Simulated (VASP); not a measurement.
Rb, 1 atom in the cell. The structure is cubic, space group Pm-3m (No. 221). Conventional cell: a = 4.043 Å, b = 4.043 Å, c = 4.043 Å, α = 90.00°, β = 90.00°, γ = 90.00°. Within 5.3 Å of Rb (site symmetry m-3m) lie 6 Rb at 4.04 Å. This isn't the form of Rb at room conditions, which is bcc.

```yaml
Program: VASP 6.6.1
Task: single point
Functional: PBEsol
Potentials_or_basis: VASP PAW PBE potentials, release 64 (Rb_sv)
Cutoff: 500 eV
k_mesh: 6 × 6 × 6
Occupations: fermi-dirac, width 0.3 eV
Spin: no spin polarisation
Dipole_correction: no
Further_INCAR_settings: ALGO = Normal; EDIFF = 1e-06; NBANDS = 10
```

Potentials or basis: VASP PAW PBE potentials, release 64 (Rb_sv).

Run with:

```console
$ cat potpaw_PBE.64/Rb_sv/POTCAR > POTCAR
$ mpirun -np 1 vasp_std > vasp.out
```

Hardware: 1 thread of Intel Xeon 8481C (shared host).

Problem. Estimate the wall time of this run.

Solution. It took 8.2 s on 1 thread of Intel Xeon 8481C, on a shared host, peak memory 0.16 GiB. Counts: scf iterations 10, k points 20.
